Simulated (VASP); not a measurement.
A run of VASP 6.6.1:

INCAR

```
SYSTEM = TlZn6
  PREC = Accurate
  ENCUT = 500
  EDIFF = 1E-6
  ISMEAR = 0
  SIGMA = 0.1
  LREAL = .False.
  LASPH = .True.
  NELM = 120
  ALGO = Normal
  ISIF = 2
  LWAVE = .False.
  LCHARG = .False.
  GGA = PE
  NBANDS = 52
  GGA_COMPAT = .False.
```

KPOINTS

```
Automatic mesh
0
Gamma
  6 6 6
  0 0 0
```

Contents of POSCAR:

```
TlZn6
1.0
    6.0404079124      0.0000000000      0.0000000000
    0.0000000000      6.0404079124      0.0000000000
    0.0000000000      0.0000000000      6.0404079124
Zn Tl
6 1
Direct
    0.1950607409      0.5000000000      0.5000000000
    0.5000000000      0.1950607409      0.5000000000
    0.8049392591      0.5000000000      0.5000000000
    0.5000000000      0.8049392591      0.5000000000
    0.5000000000      0.5000000000      0.1950607409
    0.5000000000      0.5000000000      0.8049392591
    0.0000000000      0.0000000000      0.0000000000
```

Potentials or basis: VASP PAW PBE potentials, release 64 (Zn, Tl_d).

Run with:

```sh
$ cat potpaw_PBE.64/Zn/POTCAR potpaw_PBE.64/Tl_d/POTCAR > POTCAR
$ mpirun -np 1 vasp_std > vasp.out
```

Hardware: 1 thread of Intel(R) Xeon(R) Platinum 8559C (Emerald Rapids), with other jobs on the host.

Problem. How long does it take, and how much memory?

Solution. Wall time 2.1 min on 1 thread of Intel(R) Xeon(R) Platinum 8559C (Emerald Rapids), with other jobs on the host, peak memory 0.41 GiB. Counts: scf iterations 13, k points 20.
